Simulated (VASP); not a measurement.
# NiO (Fm-3m) in VASP: further runs

Aim: see how the results for NiO move with the level of theory and the settings. Levels: RPBE+U, r2SCAN+U. Tasks: single point.

Program: VASP 6.6.1. These are calculated values, not measurements. Logs are shortened: lines on timing, memory, paths and dates and some standing lists are left out, and cuts for length are marked.

### 1 The cell of the first run

Symmetry: Fm-3m, No. 225, cubic system. Conventional cell: a = 4.201 Å, b = 4.201 Å, c = 4.201 Å, α = 90.00°, β = 90.00°, γ = 90.00°. Ni (site symmetry m-3m) has 6 O at 2.10 Å within 2.8 Å. Within 2.8 Å of O (site symmetry m-3m) lie 6 Ni at 2.10 Å.

### 2 Single point, RPBE+U

INCAR

```
SYSTEM = NiO
PREC = Accurate
ENCUT = 600
EDIFF = 1E-6
ISMEAR = -1
SIGMA = 0.1
LREAL = .FALSE.
LASPH = .TRUE.
NELM = 200
ALGO = Normal
ISIF = 2
LWAVE = .FALSE.
LCHARG = .FALSE.
LMAXMIX = 4
LDAU = .TRUE.
LDAUTYPE = 2
LDAUL = 2 -1
LDAUU = 3.1 0
LDAUJ = 0 0
LDAUPRINT = 1
GGA = RP
NBANDS = 15
GGA_COMPAT = .FALSE.
```

KPOINTS

```
Automatic mesh
0
G
  7 7 7
  0 0 0
```

POSCAR

```
NiO
1.0
    0.0000000000      2.1005700000      2.1005700000
    2.1005700000      0.0000000000      2.1005700000
    2.1005700000      2.1005700000      0.0000000000
Ni O
1 1
Direct
    0.0000000000      0.0000000000      0.0000000000
    0.5000000000      0.5000000000      0.5000000000
```

Potentials or basis: VASP PAW PBE potentials, release 64 (Ni, O).

On the command line:

```
cat potpaw_PBE.64/Ni/POTCAR potpaw_PBE.64/O/POTCAR > POTCAR
mpirun -np 1 vasp_std > vasp.out
```

OUTCAR:

```text
SYSTEM = NiO
   PREC = Accurate
   ENCUT = 600
   EDIFF = 1E-6
   ISMEAR = -1
   LREAL = .FALSE.
   LASPH = .TRUE.
   NELM = 200
   ISIF = 2
   GGA = RP

 ion  position               nearest neighbor table
   1  0.000  0.000  0.000-   2 2.10   2 2.10   2 2.10   2 2.10   2 2.10   2 2.10
   2  0.500  0.500  0.500-   1 2.10   1 2.10   1 2.10   1 2.10   1 2.10   1 2.10

  LATTYP: Found a face centered cubic cell.
 ALAT       =     4.2011400000

  Lattice vectors:

 A1 = (   0.0000000000,   2.1005700000,   2.1005700000)
 A2 = (   2.1005700000,   0.0000000000,   2.1005700000)
 A3 = (   2.1005700000,   2.1005700000,   0.0000000000)

Analysis of symmetry for initial positions (statically):
=====================================================================
 Subroutine PRICEL returns:
 Original cell was already a primitive cell.

 Routine SETGRP: Setting up the symmetry group for a
 face centered cubic supercell.

 Subroutine GETGRP returns: Found 48 space group operations
 (whereof 48 operations were pure point group operations)
 out of a pool of 48 trial point group operations.

The static configuration has the point symmetry O_h .

Analysis of symmetry for dynamics (positions and initial velocities):
=====================================================================
 Subroutine PRICEL returns:
 Original cell was already a primitive cell.

 Routine SETGRP: Setting up the symmetry group for a
 face centered cubic supercell.

 Subroutine GETGRP returns: Found 48 space group operations
 (whereof 48 operations were pure point group operations)
 out of a pool of 48 trial point group operations.

The dynamic configuration has the point symmetry O_h .

 Subroutine INISYM returns: Found 48 space group operations
 (whereof 48 operations are pure point group operations),
 and found     1 'primitive' translations

----------------------------------------------------------------------------------------

                                     Primitive cell

  volume of cell :      18.5371

  direct lattice vectors                    reciprocal lattice vectors
     0.000000000  2.100570000  2.100570000    -0.238030630  0.238030630  0.238030630
     2.100570000  0.000000000  2.100570000     0.238030630 -0.238030630  0.238030630
     2.100570000  2.100570000  0.000000000     0.238030630  0.238030630 -0.238030630

  length of vectors
     2.970654583  2.970654583  2.970654583     0.412281145  0.412281145  0.412281145

  position of ions in fractional coordinates (direct lattice)
     0.000000000  0.000000000  0.000000000
     0.500000000  0.500000000  0.500000000

  ion indices of the primitive-cell ions
   primitive index   ion index
                 1           1
                 2           2

----------------------------------------------------------------------------------------

 KPOINTS: Automatic mesh

Automatic generation of k-mesh.
 Grid dimensions read from file:
 generate k-points for:    7    7    7

 Generating k-lattice:

  Cartesian coordinates                     Fractional coordinates (reciprocal lattice)
    -0.034004376  0.034004376  0.034004376     0.142857143  0.000000000  0.000000000
     0.034004376 -0.034004376  0.034004376     0.000000000  0.142857143  0.000000000
     0.034004376  0.034004376 -0.034004376     0.000000000  0.000000000  0.142857143

  Length of vectors
     0.058897306  0.058897306  0.058897306

  Shift w.r.t. Gamma in fractional coordinates (k-lattice)
     0.000000000  0.000000000  0.000000000

 Subroutine IBZKPT returns following result:
 ===========================================

 Found     20 irreducible k-points:
[... 38 lines left out ...]
   LASPH  =      T    aspherical Exc in radial PAW
   ENCUT  =  600.0 eV  44.10 Ry    6.64 a.u.   5.93  5.93  5.93*2*pi/ulx,y,z
   NELM   =    200;   NELMIN=  2; NELMDL= -5     # of ELM steps
   EDIFF  = 0.1E-05   stopping-criterion for ELM
   LREAL  =      F    real-space projection
   EDIFFG = 0.1E-04   stopping-criterion for IOM
   NSW    =      0    number of steps for IOM
   IBRION =     -1    ionic relax: 0-MD 1-quasi-New 2-CG
   NFREE  =      0    steps in history (QN), initial steepest desc. (CG)
   ISIF   =      2    stress and relaxation
   ISYM   =      2    0-nonsym 1-usesym 2-fastsym
   POTIM  = 0.5000    time-step for ionic-motion
   TEBEG  =    0.0;   TEEND  =   0.0 temperature during run
   PSTRESS=    0.0 pullay stress
   NELECT =      16.0000    total number of electrons
   NUPDOWN=      -1.0000    fix difference up-down
   EMIN   =  10.00;   EMAX   =-10.00  energy-range for DOS
   EFERMI =   0.00;   METHOD = LEGACY
   ISMEAR =    -1;   SIGMA  =   0.10  broadening in eV -4-tet -1-fermi 0-gaus
   EFERMI_NEDOS =   21; number of points for ismear=-14 and -15
   IALGO  =     38    algorithm
   IMIX   =      4    mixing-type and parameters
     AMIX     =   0.40;   BMIX     =  1.00
     AMIX_MAG =   1.60;   BMIX_MAG =  1.00
  volume/ion in A,a.u.               =       9.27        62.55
  Fermi-wavevector in a.u.,A,eV,Ry     =   1.558718  2.945551 33.056757  2.429603
  Thomas-Fermi vector in A             =   2.662182
   LORBIT       =      0    0 simple, 1 ext, 2 COOP (PROOUT), +10 PAW based schemes
 LDA+U is selected, type is set to LDAUTYPE =  2
   angular momentum for each species LDAUL =     2   -1
   U (eV)           for each species LDAUU =   3.1  0.0
   J (eV)           for each species LDAUJ =   0.0  0.0
   GGA     = RP    functional components
   LHFCALC =     F    Hartree Fock is set to
   AEXX    =    0.0000 exact exchange contribution
   IVDW    =     0    specifies the selected vdW correction
   LEPSILON=     F    determine dielectric tensor
   LRPA    =     F    only Hartree local field effects (RPA)
 non-spin polarized calculation
  energy-cutoff  :      600.00
  volume of cell :       18.54
 maximum number of plane-waves:       630
   NGX = 11   NGY = 11   NGZ = 11

atom =   1  type =  1  l = 2

 onsite density matrix

spin component  1

  0.9657 -0.0000 -0.0000 -0.0000 -0.0000
 -0.0000  0.9657 -0.0000 -0.0000  0.0000
 -0.0000 -0.0000  0.6612  0.0000 -0.0000
 -0.0000 -0.0000  0.0000  0.9657  0.0000
 -0.0000  0.0000 -0.0000  0.0000  0.6612

spin component  2

  0.9657 -0.0000 -0.0000 -0.0000 -0.0000
 -0.0000  0.9657 -0.0000 -0.0000  0.0000
 -0.0000 -0.0000  0.6612  0.0000 -0.0000
 -0.0000 -0.0000  0.0000  0.9657  0.0000
 -0.0000  0.0000 -0.0000  0.0000  0.6612

 occupancies and eigenvectors

  o =  0.6612  v =  0.0000 -0.0000  0.9999  0.0000  0.0137  0.0000  0.0000  0.0000  0.0000  0.0000      0.0000  0.0000  0.0000  0.0000  0.0000  0.0000  0.0000  0.0000  0.0000  0.0000
  o =  0.6612  v =  0.0000  0.0000  0.0000  0.0000  0.0000  0.0000 -0.0000  0.9999  0.0000  0.0137      0.0000  0.0000  0.0000  0.0000  0.0000  0.0000  0.0000  0.0000  0.0000  0.0000
  o =  0.6612  v =  0.0000  0.0000  0.0000  0.0000  0.0000  0.0000  0.0000  0.0137  0.0000 -0.9999      0.0000  0.0000  0.0000  0.0000  0.0000  0.0000  0.0000  0.0000  0.0000  0.0000
  o =  0.6612  v =  0.0000  0.0000  0.0137  0.0000 -0.9999  0.0000  0.0000  0.0000  0.0000  0.0000      0.0000  0.0000  0.0000  0.0000  0.0000  0.0000  0.0000  0.0000  0.0000  0.0000
  o =  0.9657  v =  0.0000  0.9993  0.0000  0.0362 -0.0000  0.0000  0.0000  0.0000  0.0000  0.0000      0.0000  0.0000  0.0000  0.0000  0.0000  0.0000  0.0000  0.0000  0.0000  0.0000
  o =  0.9657  v =  0.0000  0.0000  0.0000  0.0000  0.0000  0.0000  0.9993  0.0000  0.0362 -0.0000      0.0000  0.0000  0.0000  0.0000  0.0000  0.0000  0.0000  0.0000  0.0000  0.0000
  o =  0.9657  v =  0.0000  0.0000  0.0000  0.0000  0.0000  0.0000 -0.0362 -0.0000  0.9993 -0.0000      0.0000  0.0000  0.0000  0.0000  0.0000  0.0000  0.0000  0.0000  0.0000  0.0000
  o =  0.9657  v =  0.0000 -0.0362 -0.0000  0.9993 -0.0000  0.0000  0.0000  0.0000  0.0000  0.0000      0.0000  0.0000  0.0000  0.0000  0.0000  0.0000  0.0000  0.0000  0.0000  0.0000
  o =  0.9657  v =  1.0000  0.0000  0.0000  0.0000  0.0000  0.0000  0.0000  0.0000  0.0000  0.0000      0.0000  0.0000  0.0000  0.0000  0.0000  0.0000  0.0000  0.0000  0.0000  0.0000
  o =  0.9657  v =  0.0000  0.0000  0.0000  0.0000  0.0000  1.0000  0.0000  0.0000  0.0000  0.0000      0.0000  0.0000  0.0000  0.0000  0.0000  0.0000  0.0000  0.0000  0.0000  0.0000

 number of electron      16.0000011 magnetization

 Free energy of the ion-electron system (eV)
  ---------------------------------------------------
  ext. energy  EPLUGINS =         0.00000000
  ---------------------------------------------------
  free energy    TOTEN  =        -8.73344376 eV

  energy without entropy =       -8.67933434  energy(sigma->0) =       -8.70638905

 E-fermi :   7.5199     XC(G=0): -12.3626

 val. band max:        7.4839879489   @ k =  -0.4286   0.4286   0.1429
 cond. band min:       7.7106520818   @ k =   0.2857   0.1429   0.0000
 fundamental gap:      0.2266641329
 Fermi energy:         7.5198845710

 k-point     1 :       0.0000    0.0000    0.0000
  band No.  band energies     occupation
      1     -12.6856      2.00000
      2       4.6267      2.00000
      3       4.6267      2.00000
      4       4.6267      2.00000
      5       4.8059      2.00000
      6       4.8059      2.00000
      7       4.8059      2.00000
      8       6.0335      2.00000
      9       6.0336      2.00000
     10       9.3765      0.00000
     11      25.6834      0.00000
     12      25.9807      0.00000
     13      25.9807      0.00000
     14      25.9807      0.00000
[... 329 lines left out ...]
      2       1.3724      2.00000
      3       1.4562      2.00000
      4       2.3574      2.00000
      5       5.4215      2.00000
      6       5.6237      2.00000
      7       5.8854      2.00000
      8       6.9243      1.99483
      9       7.7592      0.16737
     10      16.4712      0.00000
     11      17.8479      0.00000
     12      18.2666      0.00000
     13      22.1352      0.00000
     14      28.2766      0.00000
     15      30.7725      0.00000

------------------------ aborting loop because EDIFF is reached ----------------------------------------

  FORCE on cell =-STRESS in cart. coord.  units (eV):
  Direction    XX          YY          ZZ          XY          YZ          ZX
  --------------------------------------------------------------------------------------
  -------------------------------------------------------------------------------------
  Total       -0.3709288     -0.3709288     -0.3709288      0.0000000      0.0000000     -0.0000000
  in kB      -32.0597158    -32.0597158    -32.0597158      0.0000000      0.0000000     -0.0000000
  external PRESSURE =     -32.0597158 kB  Pullay stress =       0.0000000 kB

 VOLUME and BASIS-vectors are now :
 -----------------------------------------------------------------------------
  energy-cutoff  :      600.00
  volume of cell :       18.54
      direct lattice vectors                 reciprocal lattice vectors
     0.000000000  2.100570000  2.100570000    -0.238030630  0.238030630  0.238030630
     2.100570000  0.000000000  2.100570000     0.238030630 -0.238030630  0.238030630
     2.100570000  2.100570000  0.000000000     0.238030630  0.238030630 -0.238030630

 POSITION                                       TOTAL-FORCE (eV/Angst)
 -----------------------------------------------------------------------------------
      0.00000      0.00000      0.00000        -0.000000     -0.000000      0.000000
      2.10057      2.10057      2.10057         0.000000      0.000000      0.000000
 -----------------------------------------------------------------------------------
    total drift:                                0.000000     -0.000000     -0.000000

  FREE ENERGIE OF THE ION-ELECTRON SYSTEM (eV)
  ---------------------------------------------------
  free  energy   TOTEN  =        -8.7334437613 eV

  energy  without entropy=       -8.6793343359  energy(sigma->0) =       -8.70638905
```

Run time: 4.3 s. Hardware: 1 thread of Intel Xeon 6975P-C (Granite Rapids), shared host; peak memory 0.13 GiB.

What came out:

```yaml
Free_energy: -8.7334 eV
Pressure: -3.2 GPa
Band_gap_on_the_k_mesh: zero (band 8 reaches 8.71 eV, above the bottom of band 9 at 6.03 eV)
```

Eigenvalues of the final occupation matrices:
```
    site  spin  trace               eigenvalues
site 1 d     1   4.22  0.66 0.66 0.97 0.97 0.97
site 1 d     2   4.22  0.66 0.66 0.97 0.97 0.97
```

Caveat: the k points lie up to 0.37 Å⁻¹ apart; the PAW data sets were made with another functional, which shifts forces and pressure a little; the run has no spin polarisation; U without spin polarisation on a metal has little footing.

### 3 Single point, r2SCAN+U

POSCAR is that of step 2.

INCAR.step1

```
SYSTEM = NiO
PREC = Accurate ; ENCUT = 660
ISMEAR = -1 ; SIGMA = 0.1
LREAL = .False. ; LASPH = .True.
NELM = 200 ; LMAXMIX = 4
LDAU = .True. ; LDAUTYPE = 2
LDAUL = 2 -1 ; LDAUU = 3.1 0
LDAUJ = 0 0 ; NBANDS = 15
GGA = PE ; ALGO = Normal
EDIFF = 1E-5 ; LWAVE = .True.
LCHARG = .False. ; GGA_COMPAT = .False.
```

INCAR.step2

```
SYSTEM = NiO
PREC = Accurate ; ENCUT = 660
EDIFF = 1E-6 ; ISMEAR = -1
SIGMA = 0.1 ; LREAL = .False.
LASPH = .True. ; NELM = 200
ALGO = Normal ; ISIF = 2
LWAVE = .False. ; LCHARG = .False.
LMAXMIX = 4 ; LDAU = .True.
LDAUTYPE = 2 ; LDAUL = 2 -1
LDAUU = 3.1 0 ; LDAUJ = 0 0
LDAUPRINT = 1 ; METAGGA = R2SCAN
LMIXTAU = .True. ; NBANDS = 15
ISTART = 1 ; GGA_COMPAT = .False.
```

KPOINTS

```
Automatic mesh
0
Gamma
  7 7 7
  0 0 0
```

Potentials or basis: VASP PAW PBE potentials, release 64 (Ni, O).

On the command line:

```
cat potpaw_PBE.64/Ni/POTCAR potpaw_PBE.64/O/POTCAR > POTCAR
cp INCAR.step1 INCAR
mpirun -np 1 vasp_std > vasp.out
cp INCAR.step2 INCAR
mpirun -np 1 vasp_std > vasp.out
```

Run time: 24 s. Hardware: 1 thread of Intel Xeon 6975P-C (Granite Rapids), shared host; peak memory 0.16 GiB.

The run converged. Its results:

| Item | Value |
| --- | --- |
| Free energy | -17.5418 eV |
| Pressure | -16.9 GPa |
| Band gap on the k mesh | zero (band 8 reaches 8.49 eV, above the bottom of band 9 at 5.80 eV) |

Levels at points of the mesh, in eV from the Fermi level:
| k point | band 4 | band 5 | band 6 | band 7 | band 8 | band 9 | band 10 | band 11 | band 12 | band 13 |
| --- | --- | --- | --- | --- | --- | --- | --- | --- | --- | --- |
| (0.00, 0.00, 0.00) | -3.19 | -3.14 | -3.14 | -3.14 | -1.49 | -1.49 | 2.17 | 18.74 | 18.92 | 18.92 |

Eigenvalues of the final occupation matrices:
| site | spin | trace | eigenvalues |
| --- | --- | --- | --- |
| site 1 d | 1 | 4.22 | 0.65 0.65 0.97 0.97 0.97 |
| site 1 d | 2 | 4.22 | 0.65 0.65 0.97 0.97 0.97 |

Caveat: the k points lie up to 0.37 Å⁻¹ apart; the PAW data sets were made with another functional, which shifts forces and pressure a little; the run has no spin polarisation; U without spin polarisation on a metal has little footing. Spin polarisation is off, so any magnetic state and its effect on volume and gap are missing.
